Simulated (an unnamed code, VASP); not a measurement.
## One calculation of Ag, two programs

INCAR

```
ALGO = Fast
EDIFF = 1E-6
ENCUT = 520
GGA = PS
ISIF = 2
ISMEAR = 0
LASPH = T
LCHARG = F
LREAL = F
LWAVE = F
NBANDS = 30
NELM = 80
PREC = Accurate
SIGMA = 0.15
```

Contents of KPOINTS:

```
k-points
0
Gamma
  18 18 6
```

File POSCAR:

```
Ag
1.0
    2.8709531734      0.0000000000      0.0000000000
   -1.4354765867      2.4863183812      0.0000000000
    0.0000000000      0.0000000000      9.1979880009
Ag
4
Direct
    0.3333333333      0.6666666667      0.2500000000
    0.6666666667      0.3333333333      0.7500000000
    0.0000000000      0.0000000000      0.0000000000
    0.0000000000      0.0000000000      0.5000000000
```

Input for the unnamed code:

```yaml
crystal:
  lattice:
    - [2.8709531734, 0.0, 0.0]
    - [-1.4354765867, 2.4863183812, 0.0]
    - [0.0, 0.0, 9.1979880009]
  atoms:
    - { symbol: Ag, position: [0.3333333333, 0.6666666667, 0.25] }
    - { symbol: Ag, position: [0.6666666667, 0.3333333333, 0.75] }
    - { symbol: Ag, position: [0.0, 0.0, 0.0] }
    - { symbol: Ag, position: [0.0, 0.0, 0.5] }
basis:
  ecutwfc: 420
kpoints:
  mp_grid: { grid: [18, 18, 6] }
hamiltonian:
  xc: pbesol
scf:
  occupations: { method: gaussian, width: 0.15 }
output:
  forces: true
  stress: true
  eigenvalues: true
```

Change from the starting cell: strain +0.000 along x and y, -0.015 along z, atoms carried along.

Alike in both runs: task single point; functional PBEsol; k mesh 18 × 18 × 6; occupations gaussian, width 0.15 eV; no spin polarisation.

|  | VASP | unnamed code |
| --- | --- | --- |
| version | VASP 6.6.1 | unnamed code |
| potentials or method | VASP PAW PBE potentials, release 64 (Ag) | scalar-relativistic, plane waves, PAW |
| plane-wave cutoff (eV) | 520 | 420 |
| valence electrons in the cell | 44 | 76 |

The unnamed code gave:

```
gap on the k mesh at the Fermi level (eV)                     : none
pressure (GPa)                                                : 2.0
traceless stress, the component that is largest in VASP (GPa) : 1.57
```

Q: Estimate VASP's values.

A: gap on the k mesh at the Fermi level (eV): none; pressure (GPa): 1.7; traceless stress, the component that is largest in VASP (GPa): 1.55.

VASP's potentials were made for PBE, not for PBEsol. A gap of «none» marks a metal or a gap that the smearing closes. The functional is the same, so the differences come from potentials, cutoffs and numerics. VASP's potentials hold 44 valence electrons a cell and the unnamed code's 76, so a difference there can come from the potentials and not from the codes.

Run times:

|  | unnamed code | VASP |
| --- | --- | --- |
| wall time | 4.2 s | not given |
| run on | 2 threads | 1 core |
| processor | Intel Xeon 6975P-C (Granite Rapids) | Intel Xeon 6975P-C (Granite Rapids) |
| launch command | `dft run input.yaml --threads 2 --pin off --max-ram 5120MiB --backend cpu --events-out ev --progress --plain --runs-dir out` | `mpirun -np 1 vasp_std > vasp.out` |

Each run was timed once on a host shared with other jobs, which can slow it. A run may also have computed things that aren't shown. The unnamed code was a development build. These times show the scale of the cost.
